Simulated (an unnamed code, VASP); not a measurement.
**One calculation of AlP, two programs**

```
Al P
1.0
     0.00000    2.68612    2.68612
     2.68612    0.00000    2.68612
     2.68612    2.68612    0.00000
Al P
1 1
Cartesian
  0.0000 0.0000 0.0000
  1.3431 1.3431 1.3431
```

Alike in both runs: task single point; functional PBE; k mesh 4 × 4 × 4; no spin polarisation.

```csv
,VASP,unnamed code
version,VASP 6.6.1,unnamed-code-dev
potentials or method,"VASP PAW PBE potentials, release 64 (Al, P), cutoff 500 eV",hard PAW set made for 700 eV
occupations,"gaussian, width 0.01 eV",fixed
```

```tsv
	VASP	unnamed code	unnamed code less VASP
gap on the k mesh at the Fermi level (eV)	1.45	1.45	0.000
```

The k mesh is coarse, so the values compare programs but aren't converged.
